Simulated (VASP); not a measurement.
Runs of VASP 6.6.1 on NaF. Symmetry: Fm-3m, No. 225, cubic system. The conventional cell has a = 4.647 Å, b = 4.647 Å, c = 4.647 Å, α = 90.00°, β = 90.00°, γ = 90.00°. Na (site symmetry m-3m) has 6 F at 2.32 Å within 3.1 Å. F (site symmetry m-3m) has 6 Na at 2.32 Å within 3.1 Å. 

```csv
level,k mesh,cutoff (eV),grid for exact exchange (PRECFOCK),share of exact exchange,screening parameter,gap on the mesh (eV),pressure (GPa)
PBE,6 × 6 × 6,600,-,-,-,6.26,1.5
PBE,8 × 8 × 8,600,-,-,-,6.26,1.5
PBE-based screened hybrid with 30 % exact exchange,6 × 6 × 6,520,Normal,0.3,0.20787 1/Å,(a),-0.5
PBE0,6 × 6 × 6,520,Normal,0.25,-,9.18,-0.2
```

Alike in all rows: task single point; potentials or basis VASP PAW PBE potentials, release 64 (Na_pv, F); no spin polarisation; cell as given; smearing gaussian 0.05 eV.

Problem. Estimate the missing entries.

Solution. (a) 8.84.

Caveats: the PAW data sets were made with another functional, which shifts forces and pressure a little (at least some runs).

Cost: 4 timed runs behind this (inputs of 2 atoms) took 3.6 s to 6.6 min of wall time each, on one MPI rank of AMD EPYC 9R45 (Zen 5). For example: PBE single point (2 runs), 3.6 to 5.5 s each; PBE0 single point, 5.8 min. This isn't a like-for-like benchmark. The hosts were shared, so the times are rough.
